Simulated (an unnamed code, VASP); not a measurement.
Two plane-wave programs on GaN

File INCAR:

```
  ALGO = Normal
  EDIFF = 1E-6
  ENCUT = 520
  GGA = PE
  ISIF = 2
  ISMEAR = 0
  LASPH = T
  LCHARG = T
  LELF = T
  LREAL = F
  LVHAR = T
  LWAVE = F
  NBANDS = 46
  NELM = 60
  PREC = Accurate
  SIGMA = 0.05
```

KPOINTS

```
k-points
0
Gamma
  10 10 3
```

The input POSCAR:

```
GaN
1.0
   -3.1799996605      0.0000000000      0.0000000000
   -1.5899998302     -2.7539604900      0.0000000000
   -0.9539998981      0.0000000000     10.3320000000
Ga N
4 4
Direct
    0.0614583333      0.3333333333      0.9062500000
    0.2114583333      0.3333333333      0.4062500000
    0.6197916667      0.6666666667      0.1562500000
    0.4697916667      0.6666666667      0.6562500000
    0.3052083333      0.3333333333      0.0937500000
    0.1552083333      0.3333333333      0.5937500000
    0.5635416667      0.6666666667      0.3437500000
    0.4135416667      0.6666666667      0.8437500000
```

Input for the unnamed code:

```yaml
crystal:
  lattice:
    - [-3.1799996605, 0.0, 0.0]
    - [-1.5899998302, -2.75396049, 0.0]
    - [-0.9539998981, 0.0, 10.332]
  atoms:
    - { symbol: Ga, position: [0.0614583333, 0.3333333333, 0.90625] }
    - { symbol: Ga, position: [0.2114583333, 0.3333333333, 0.40625] }
    - { symbol: Ga, position: [0.6197916667, 0.6666666667, 0.15625] }
    - { symbol: Ga, position: [0.4697916667, 0.6666666667, 0.65625] }
    - { symbol: "N", position: [0.3052083333, 0.3333333333, 0.09375] }
    - { symbol: "N", position: [0.1552083333, 0.3333333333, 0.59375] }
    - { symbol: "N", position: [0.5635416667, 0.6666666667, 0.34375] }
    - { symbol: "N", position: [0.4135416667, 0.6666666667, 0.84375] }
basis:
  ecutwfc: 420
kpoints:
  mp_grid: { grid: [10, 10, 3] }
hamiltonian:
  xc: pbe
scf:
  occupations: { method: gaussian, width: 0.05 }
output:
  forces: true
  stress: true
  eigenvalues: true
  write_density: true
  write_potential: true
  elf: true
  volumetric_format: npy
```

Alike in both runs: task single point; functional PBE; k mesh 10 × 10 × 3; occupations gaussian, width 0.05 eV; no spin polarisation.

|  | VASP | unnamed code |
| --- | --- | --- |
| version | VASP 6.6.1 | unnamed code |
| potentials or method | VASP PAW PBE potentials, release 64 (Ga_d, N), cutoff 520 eV | scalar-relativistic, plane waves, PAW |
| valence electrons in the cell | 72 | 72 |

The unnamed code gave:

```
gap on the k mesh at the Fermi level (eV)                     : 1.43
least direct gap on the mesh (eV)                             : 1.43
pressure (GPa)                                                : 6.2
traceless stress, the component that is largest in VASP (GPa) : 5.80
rms of the force components (eV/Å)                            : 0.396
```

Problem. Estimate VASP's values.

Solution. gap on the k mesh at the Fermi level (eV): 1.43; least direct gap on the mesh (eV): 1.43; pressure (GPa): 6.2; traceless stress, the component that is largest in VASP (GPa): 5.79; rms of the force components (eV/Å): 0.393.

Atom by atom the forces differ by 0.004 eV/Å (rms over components).

Cost of the runs:

- unnamed code: 34 s of wall time on 2 threads of an Arm Neoverse V2, started by `dft run input.yaml --threads 2 --pin off --max-ram 5120MiB --backend cpu --events-out ev --progress --plain --runs-dir out`.

Each time is that of a single run on a host shared with other jobs, which can slow it. A time includes anything else that the run computed. The unnamed code was a development build. These times show the scale of the cost.
